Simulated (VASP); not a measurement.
# MoS2 (P-3m1) in VASP: further runs

MoS2 is run at these levels: PBE+D3(BJ); tasks: single point.

Program: VASP 6.6.1. These are calculated values, not measurements. Logs are shortened: lines on timing, memory, paths and dates and some standing lists are left out, and cuts for length are marked.

### Step 1. The cell of the first run

The typed cell holds 6 atoms: a = 3.212 Å, b = 3.212 Å, c = 12.531 Å, α = 90.00°, β = 90.00°, γ = 120.00°.

### Step 2. Single point, PBE+D3(BJ)

INCAR

```
ALGO = Normal ; EDIFF = 1E-6
ENCUT = 520 ; GGA = PE
ISIF = 2 ; ISMEAR = 0
IVDW = 12 ; LASPH = T
LCHARG = F ; LREAL = F
LWAVE = F ; NBANDS = 35
NELM = 80 ; PREC = Accurate
SIGMA = 0.05
```

KPOINTS

```
k-points
0
Gamma
  12 12 4
```

POSCAR

```
MoS2
1.0
    3.2123000000      0.0000000000      0.0000000000
   -1.6061500000      2.7819334046      0.0000000000
    0.0000000000      0.0000000000     12.5312000000
Mo S
2 4
Direct
    0.6666666667      0.3333333333      0.2501439769
    0.3333333333      0.6666666667      0.7498560231
    0.3333333333      0.6666666667      0.3795985159
    0.6666666667      0.3333333333      0.8793132861
    0.3333333333      0.6666666667      0.1206867139
    0.6666666667      0.3333333333      0.6204014841
```

Potentials or basis: VASP PAW PBE potentials, release 64 (Mo_sv, S).

Launch:

```
$ cat potpaw_PBE.64/Mo_sv/POTCAR potpaw_PBE.64/S/POTCAR > POTCAR
$ mpirun -np 1 vasp_std > vasp.out
```

OUTCAR:

```text
EDIFF = 1E-6
   ENCUT = 520
   GGA = PE
   ISIF = 2
   ISMEAR = 0
   IVDW = 12
   LASPH = T
   LREAL = F
   NELM = 80
   PREC = Accurate
 IVDW          = 12

 ion  position               nearest neighbor table
   1  0.667  0.333  0.250-   3 2.46   3 2.46   3 2.46   5 2.46   5 2.46   5 2.46
   2  0.333  0.667  0.750-   6 2.46   6 2.46   6 2.46   4 2.46   4 2.46   4 2.46
   3  0.333  0.667  0.380-   1 2.46   1 2.46   1 2.46
   4  0.667  0.333  0.879-   2 2.46   2 2.46   2 2.46
   5  0.333  0.667  0.121-   1 2.46   1 2.46   1 2.46
   6  0.667  0.333  0.620-   2 2.46   2 2.46   2 2.46

  LATTYP: Found a hexagonal cell.
 ALAT       =     3.2123000000
 C/A-ratio  =     3.9010055101

  Lattice vectors:

 A1 = (   3.2123000000,   0.0000000000,   0.0000000000)
 A2 = (  -1.6061500000,   2.7819334046,   0.0000000000)
 A3 = (   0.0000000000,   0.0000000000,  12.5312000000)

Analysis of symmetry for initial positions (statically):
=====================================================================
 Subroutine PRICEL returns:
 Original cell was already a primitive cell.

 Routine SETGRP: Setting up the symmetry group for a
 hexagonal supercell.

 Subroutine GETGRP returns: Found 12 space group operations
 (whereof 12 operations were pure point group operations)
 out of a pool of 24 trial point group operations.

The static configuration has the point symmetry D_3d.

Analysis of symmetry for dynamics (positions and initial velocities):
=====================================================================
 Subroutine PRICEL returns:
 Original cell was already a primitive cell.

 Routine SETGRP: Setting up the symmetry group for a
 hexagonal supercell.

 Subroutine GETGRP returns: Found 12 space group operations
 (whereof 12 operations were pure point group operations)
 out of a pool of 24 trial point group operations.

The dynamic configuration has the point symmetry D_3d.

 Subroutine INISYM returns: Found 12 space group operations
 (whereof 12 operations are pure point group operations),
 and found     1 'primitive' translations

----------------------------------------------------------------------------------------

                                     Primitive cell

  volume of cell :     111.9839

  direct lattice vectors                    reciprocal lattice vectors
     3.212300000  0.000000000  0.000000000     0.311303427  0.179731118  0.000000000
    -1.606150000  2.781933405  0.000000000     0.000000000  0.359462235  0.000000000
     0.000000000  0.000000000 12.531200000     0.000000000  0.000000000  0.079800817

  length of vectors
     3.212300000  3.212300000 12.531200000     0.359462235  0.359462235  0.079800817

  position of ions in fractional coordinates (direct lattice)
     0.666666667  0.333333333  0.250143977
     0.333333333  0.666666667  0.749856023
     0.333333333  0.666666667  0.379598516
     0.666666667  0.333333333  0.879313286
     0.333333333  0.666666667  0.120686714
     0.666666667  0.333333333  0.620401484

  ion indices of the primitive-cell ions
   primitive index   ion index
                 1           1
                 2           2
                 3           3
                 4           4
                 5           5
                 6           6

----------------------------------------------------------------------------------------

 KPOINTS: k-points

Automatic generation of k-mesh.
 Grid dimensions read from file:
 generate k-points for:   12   12    4

 Generating k-lattice:

  Cartesian coordinates                     Fractional coordinates (reciprocal lattice)
     0.025941952  0.014977593  0.000000000     0.083333333  0.000000000  0.000000000
     0.000000000  0.029955186  0.000000000     0.000000000  0.083333333  0.000000000
     0.000000000  0.000000000  0.019950204     0.000000000  0.000000000  0.250000000

  Length of vectors
     0.029955186  0.029955186  0.019950204

  Shift w.r.t. Gamma in fractional coordinates (k-lattice)
     0.000000000  0.000000000  0.000000000

 Subroutine IBZKPT returns following result:
 ===========================================

 Found     69 irreducible k-points:

 Following reciprocal coordinates:
            Coordinates               Weight
  0.000000  0.000000  0.000000      1.000000
  0.083333 -0.000000  0.000000      6.000000
  0.166667 -0.000000  0.000000      6.000000
  0.250000 -0.000000  0.000000      6.000000
  0.333333  0.000000  0.000000      6.000000
  0.416667  0.000000  0.000000      6.000000
[... 16 lines left out ...]
  0.166667 -0.000000  0.250000      6.000000
  0.000000  0.166667  0.250000      6.000000
 [... further k-points ...]
   k-points           NKPTS =     69   k-points in BZ     NKDIM =     69   number of bands    NBANDS=     35
   number of dos      NEDOS =    301   number of ions     NIONS =      6
   total plane-waves  NPLWV =  55296
   dimension x,y,z NGX =    24 NGY =   24 NGZ =   96
   dimension x,y,z NGXF=    48 NGYF=   48 NGZF=  192
   ions per type =               2   4
   NGX,Y,Z   is equivalent  to a cutoff of  12.42, 12.42, 12.74 a.u.
   NGXF,Y,Z  is equivalent  to a cutoff of  24.84, 24.84, 25.47 a.u.
 SYSTEM =  unknown system
   PREC   = accura    normal or accurate (medium, high low for compatibility)
   ISTART =      0    job   : 0-new  1-cont  2-samecut
   ICHARG =      2    charge: 1-file 2-atom 10-const
   ISPIN  =      1    spin polarized calculation?
   LNONCOLLINEAR =      F non collinear calculations
   LSORBIT =      F    spin-orbit coupling
   LASPH  =      T    aspherical Exc in radial PAW
   ENCUT  =  520.0 eV  38.22 Ry    6.18 a.u.   5.97  5.97 23.30*2*pi/ulx,y,z
   NELM   =     80;   NELMIN=  2; NELMDL= -5     # of ELM steps
   EDIFF  = 0.1E-05   stopping-criterion for ELM
   LREAL  =      F    real-space projection
   EDIFFG = 0.1E-04   stopping-criterion for IOM
   NSW    =      0    number of steps for IOM
   IBRION =     -1    ionic relax: 0-MD 1-quasi-New 2-CG
   NFREE  =      0    steps in history (QN), initial steepest desc. (CG)
   ISIF   =      2    stress and relaxation
   ISYM   =      2    0-nonsym 1-usesym 2-fastsym
   POTIM  = 0.5000    time-step for ionic-motion
   TEBEG  =    0.0;   TEEND  =   0.0 temperature during run
   PSTRESS=    0.0 pullay stress
   NELECT =      52.0000    total number of electrons
   NUPDOWN=      -1.0000    fix difference up-down
   EMIN   =  10.00;   EMAX   =-10.00  energy-range for DOS
   EFERMI =   0.00;   METHOD = LEGACY
   ISMEAR =     0;   SIGMA  =   0.05  broadening in eV -4-tet -1-fermi 0-gaus
   EFERMI_NEDOS =   21; number of points for ismear=-14 and -15
   IALGO  =     38    algorithm
   IMIX   =      4    mixing-type and parameters
     AMIX     =   0.40;   BMIX     =  1.00
     AMIX_MAG =   1.60;   BMIX_MAG =  1.00
  volume/ion in A,a.u.               =      18.66       125.95
  Fermi-wavevector in a.u.,A,eV,Ry     =   1.267722  2.395648 21.866191  1.607120
  Thomas-Fermi vector in A             =   2.400855
   LORBIT       =      0    0 simple, 1 ext, 2 COOP (PROOUT), +10 PAW based schemes
   GGA     = PE    functional components
   LHFCALC =     F    Hartree Fock is set to
   AEXX    =    0.0000 exact exchange contribution
   IVDW    =    12    specifies the selected vdW correction
   LEPSILON=     F    determine dielectric tensor
   LRPA    =     F    only Hartree local field effects (RPA)
 non-spin polarized calculation
 Gauss-broadening in eV      SIGMA  =   0.05
  energy-cutoff  :      520.00
  volume of cell :      111.98
 maximum number of plane-waves:      3066
   NGX = 11   NGY = 11   NGZ = 47

 number of electron      52.0000001 magnetization

 Free energy of the ion-electron system (eV)
  ---------------------------------------------------
  ext. energy  EPLUGINS =         0.00000000
  ---------------------------------------------------
  free energy    TOTEN  =       -43.45198537 eV

  energy without entropy =      -43.45198537  energy(sigma->0) =      -43.45198537

 E-fermi :   7.1008     XC(G=0): -10.6389

 val. band max:        6.7951565385   @ k =   0.0000   0.0000   0.0000
 cond. band min:       7.7024840811   @ k =   0.1667   0.1667   0.0000
 fundamental gap:      0.9073275427
 Fermi energy:         7.1008233898

 k-point     1 :       0.0000    0.0000    0.0000
  band No.  band energies     occupation
      1     -54.6208      2.00000
      2     -54.6208      2.00000
      3     -28.7240      2.00000
      4     -28.7239      2.00000
      5     -28.5393      2.00000
      6     -28.5393      2.00000
[... 27 lines left out ...]
     34       9.1300      0.00000
     35      12.2930      0.00000

 k-point     2 :       0.0833   -0.0000    0.0000
  band No.  band energies     occupation
      1     -54.6187      2.00000
      2     -54.6187      2.00000
      3     -28.7198      2.00000
      4     -28.7198      2.00000
      5     -28.5614      2.00000
      6     -28.5614      2.00000
[... 27 lines left out ...]
     34       9.1328      0.00000
     35      12.7567      0.00000

 k-point     3 :       0.1667   -0.0000    0.0000
  band No.  band energies     occupation
      1     -54.6129      2.00000
      2     -54.6128      2.00000
      3     -28.7084      2.00000
      4     -28.7083      2.00000
      5     -28.6214      2.00000
      6     -28.6214      2.00000
[... 27 lines left out ...]
     34       9.5249      0.00000
     35      13.6433      0.00000

 k-point     4 :       0.2500   -0.0000    0.0000
  band No.  band energies     occupation
      1     -54.6049      2.00000
      2     -54.6049      2.00000
      3     -28.7024      2.00000
      4     -28.7024      2.00000
      5     -28.6927      2.00000
      6     -28.6927      2.00000
[... 27 lines left out ...]
     34       9.9306      0.00000
     35      13.9853      0.00000

 k-point     5 :       0.3333    0.0000    0.0000
  band No.  band energies     occupation
      1     -54.5969      2.00000
      2     -54.5969      2.00000
      3     -28.7824      2.00000
      4     -28.7824      2.00000
      5     -28.6770      2.00000
      6     -28.6770      2.00000
[... 638 lines left out ...]
 k-point    22 :       0.0000    0.0833    0.2500
  band No.  band energies     occupation
      1     -54.6187      2.00000
      2     -54.6187      2.00000
      3     -28.7198      2.00000
      4     -28.7198      2.00000
      5     -28.5614      2.00000
      6     -28.5614      2.00000
[... 27 lines left out ...]
     34       9.1303      0.00000
     35      12.8044      0.00000

 k-point    23 :       0.1667   -0.0000    0.2500
  band No.  band energies     occupation
      1     -54.6128      2.00000
      2     -54.6128      2.00000
      3     -28.7084      2.00000
      4     -28.7084      2.00000
      5     -28.6214      2.00000
      6     -28.6214      2.00000
[... 27 lines left out ...]
     34       9.5088      0.00000
     35      13.7010      0.00000

 k-point    24 :       0.0000    0.1667    0.2500
  band No.  band energies     occupation
      1     -54.6128      2.00000
      2     -54.6128      2.00000
      3     -28.7084      2.00000
      4     -28.7084      2.00000
      5     -28.6214      2.00000
      6     -28.6214      2.00000
[... 27 lines left out ...]
     34       9.5088      0.00000
     35      13.7003      0.00000

 [... further k-points ...]

------------------------ aborting loop because EDIFF is reached ----------------------------------------

 Edisp (eV)   -2.42935

 E8    (eV) :    -0.9801

  FORCE on cell =-STRESS in cart. coord.  units (eV):
  Direction    XX          YY          ZZ          XY          YZ          ZX
  --------------------------------------------------------------------------------------
  -------------------------------------------------------------------------------------
  Total      -6.17355    -6.17355    -8.93423     0.00000     0.00000     0.00000
  in kB     -88.32626   -88.32626  -127.82400     0.00000     0.00000     0.00000
  external pressure =     -101.49 kB  Pullay stress =        0.00 kB

 VOLUME and BASIS-vectors are now :
 -----------------------------------------------------------------------------
  energy-cutoff  :      520.00
  volume of cell :      111.98
      direct lattice vectors                 reciprocal lattice vectors
     3.212300000  0.000000000  0.000000000     0.311303427  0.179731118  0.000000000
    -1.606150000  2.781933405  0.000000000     0.000000000  0.359462235  0.000000000
     0.000000000  0.000000000 12.531200000     0.000000000  0.000000000  0.079800817

 POSITION                                       TOTAL-FORCE (eV/Angst)
 -----------------------------------------------------------------------------------
      1.60615      0.92731      3.13460         0.000000     -0.000000     -0.000932
     -0.00000      1.85462      9.39660        -0.000000      0.000000      0.000932
     -0.00000      1.85462      4.75682        -0.000000     -0.000000     -1.259845
      1.60615      0.92731     11.01885         0.000000      0.000000     -1.258282
     -0.00000      1.85462      1.51235         0.000000     -0.000000      1.258282
      1.60615      0.92731      7.77438        -0.000000      0.000000      1.259845
 -----------------------------------------------------------------------------------
    total drift:                               -0.000000      0.000000      0.000000

  FREE ENERGIE OF THE ION-ELECTRON SYSTEM (eV)
  ---------------------------------------------------
  free  energy   TOTEN  =       -45.8813382757 eV

  energy  without entropy=      -45.8813382757  energy(sigma->0) =      -45.88133828
```

Run time: 3 min. Hardware: 1 thread of Intel Xeon 8481C, shared host; peak memory 0.37 GiB.

Results:

```
Free energy                : -45.8813 eV
Pressure                   : -10.1 GPa
Largest force              : 1.260 eV/Å
Band gap on the k mesh     : 0.91 eV (least direct gap 1.61 eV)
Dispersion energy per atom : -0.405 eV
```

Forces in eV/Å, atoms in the order of the input:
```
Mo   0.000  0.000 -0.001
Mo   0.000  0.000  0.001
S    0.000  0.000 -1.260
S    0.000  0.000 -1.258
S    0.000  0.000  1.258
S    0.000  0.000  1.260
```

Stress tensor (GPa, compression positive):
```
 -8.83   0.00   0.00
  0.00  -8.83   0.00
  0.00   0.00 -12.78
```

Caveat: the cell stands under tension; forces of over 1 eV/Å act on the atoms, so gaps and moduli don't describe the material at rest. A k mesh can miss the band edges.

### Step 3. Single point, PBE+D3(BJ)

INCAR

```
SYSTEM = MoS2
PREC = Accurate
ENCUT = 520
EDIFF = 1E-6
ISMEAR = 0
SIGMA = 0.05
LREAL = .False.
LASPH = .True.
NELM = 100
ALGO = Normal
ISIF = 2
LWAVE = .False.
LCHARG = .False.
GGA = PE
IVDW = 12
NBANDS = 35
```

KPOINTS

```
regular mesh
0
Gamma
  12 12 4
  0 0 0
```

Changes to POSCAR since step 2:

```diff
@@ -2,5 +2,5 @@
 1.0
-    3.2123000000      0.0000000000      0.0000000000
-   -1.6061500000      2.7819334046      0.0000000000
-    0.0000000000      0.0000000000     12.5312000000
+    3.2438000000      0.0000000000      0.0000000000
+   -1.6219000000      2.8092132048      0.0000000000
+    0.0000000000      0.0000000000     12.3135000000
 Mo S
```

Potentials or basis: VASP PAW PBE potentials, release 64 (Mo_sv, S).

Launch:

```
$ cat potpaw_PBE.64/Mo_sv/POTCAR potpaw_PBE.64/S/POTCAR > POTCAR
$ mpirun -np 1 vasp_std > vasp.out
```

It took 3.3 min on 1 thread of Intel Xeon 8481C, shared host; peak memory 0.37 GiB.

It converged, with:

| Quantity | Value |
| --- | --- |
| Free energy | -45.8881 eV |
| Pressure | -10.1 GPa |
| Largest force | 0.988 eV/Å |
| Band gap on the k mesh | 0.83 eV (least direct gap 1.49 eV) |
| Dispersion energy per atom | -0.404 eV |

Forces in eV/Å, atoms in the order of the input:
```
Mo   0.000  0.000 -0.001
Mo   0.000  0.000  0.001
S    0.000  0.000 -0.988
S    0.000  0.000 -0.986
S    0.000  0.000  0.986
S    0.000  0.000  0.988
```

Stress tensor (GPa, compression positive):
```
-10.31   0.00   0.00
  0.00 -10.31   0.00
  0.00   0.00  -9.66
```

Levels at points of the mesh, in eV from the valence-band top:
| k point | band 22 | band 23 | band 24 | band 25 | band 26 | band 27 | band 28 | band 29 | band 30 | band 31 |
| --- | --- | --- | --- | --- | --- | --- | --- | --- | --- | --- |
| (0.00, 0.00, 0.00) | -2.05 | -2.05 | -1.02 | -1.01 | 0.00 | 1.91 | 1.91 | 1.94 | 1.94 | 2.00 |
| (0.50, 0.00, 0.00) | -2.35 | -1.77 | -1.53 | -1.34 | -1.18 | 1.40 | 1.45 | 1.78 | 2.01 | 2.63 |
| (0.00, 0.00, 0.50) | -2.08 | -2.08 | -2.08 | -0.21 | -0.21 | 1.91 | 1.91 | 1.91 | 1.91 | 2.11 |
| (0.50, 0.00, 0.50) | -2.52 | -1.65 | -1.65 | -1.25 | -1.25 | 1.42 | 1.42 | 1.91 | 1.91 | 3.02 |

Caveat: the cell stands under tension.

(Continued in part 2 of 2.)
